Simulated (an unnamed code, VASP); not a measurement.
**ZrS in VASP and in the unnamed code**

```
CELL_PARAMETERS angstrom
0.00231 2.59023 2.57848
2.57127 0.00471 2.57608
2.60343 2.61999 -0.02745
ATOMIC_POSITIONS crystal
Zr 0.96531 0.01044 0.99769
S 0.52237 0.46937 0.48833
```

Change from the starting cell: ecut displaced: 600 eV.

Alike in both runs: task single point; functional PBEsol; k mesh 10 × 10 × 10; occupations gaussian, width 0.1 eV; no spin polarisation.

|  | VASP | unnamed code |
| --- | --- | --- |
| version | VASP 6.6.1 | unnamed code |
| potentials or method | VASP PAW PBE potentials, release 64 (Zr_sv, S), cutoff 520 eV | scalar-relativistic, plane waves, PAW |
| valence electrons in the cell | 18 | 18 |

VASP gave:

```
gap on the k mesh at the Fermi level (eV)                     : none
pressure (GPa)                                                : 0.7
traceless stress, the component that is largest in VASP (GPa) : 2.25
rms of the force components (eV/Å)                            : 0.675
```

Estimate the unnamed code's values.

gap on the k mesh at the Fermi level (eV): none; pressure (GPa): 0.5; traceless stress, the component that is largest in VASP (GPa): 2.24; rms of the force components (eV/Å): 0.668.

VASP's potentials were made for PBE, not for PBEsol. Atom by atom the forces differ by 0.008 eV/Å (rms over components). A gap of «none» marks a metal or a gap that the smearing closes. The functional is the same, so the differences come from potentials, cutoffs and numerics.

Time and hardware:

|  | VASP | unnamed code |
| --- | --- | --- |
| wall time | not given | 62 s |
| run on | 1 core | 1 thread |
| processor | Intel Xeon 6975P-C | Arm Neoverse V1 |
| launch command | `mpirun -np 1 vasp_std > vasp.out` | `dft run input.yaml --threads 1 --pin off --max-ram 2560MiB --backend cpu --events-out ev --progress --plain --runs-dir out` |

Each run was timed once on a host shared with other jobs, which can slow it. A time includes anything else that the run computed. The unnamed code was a development build.
